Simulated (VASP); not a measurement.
The system is AgBr.

```
CELL_PARAMETERS angstrom
0.00000 2.87015 2.87015
2.87015 0.00000 2.87015
2.87015 2.87015 0.00000
ATOMIC_POSITIONS crystal
Ag 0.00000 0.00000 0.00000
Br 0.50000 0.50000 0.50000
```

* Program: VASP 6.6.1
* Task: relaxation of cell and atoms
* Functional: PBE
* Potentials or basis: VASP PAW PBE potentials, release 64 (Ag, Br)
* Cutoff: 500 eV
* k mesh: 8 × 8 × 8
* Occupations: gaussian, width 0.02 eV
* Spin: no spin polarisation

At the start: pressure 2.3 GPa; volume 23.64 Å³/atom.

Question: Where does the relaxation end?

Answer: Over 3 steps the energy falls by 8.4 meV/atom and the volume is 24.89 Å³/atom (+5.3 %); space group Fm-3m (No. 225, to 0.1 Å) before and after.

Step by step:
```tsv
step	energy change (eV)	largest force (eV/Å)	pressure (GPa)	volume (Å³)
1	0.0000	0.0000	2.28	47.29
2	-0.0167	0.0000	0.12	49.63
3	-0.0168	0.0000	0.00	49.78
```

Final structure:
```cif
data_structure
_symmetry_space_group_name_H-M 'P 1'
_symmetry_Int_Tables_number 1
_cell_length_a 4.1291
_cell_length_b 4.1291
_cell_length_c 4.1291
_cell_angle_alpha 60.000
_cell_angle_beta 60.000
_cell_angle_gamma 60.000
_cell_volume 49.78
loop_
_atom_site_label
_atom_site_type_symbol
_atom_site_fract_x
_atom_site_fract_y
_atom_site_fract_z
_atom_site_occupancy
Ag1 Ag 0.00000 0.00000 0.00000 1
Br1 Br 0.50000 0.50000 0.50000 1
```

Cost: the PBE cell relaxation behind this (2 atoms in its input) took 95 s of wall time on one MPI rank of Intel Xeon 8259CL. The command was `mpirun -np 1 vasp_std > vasp.out`. The host was shared, so the time is rough.
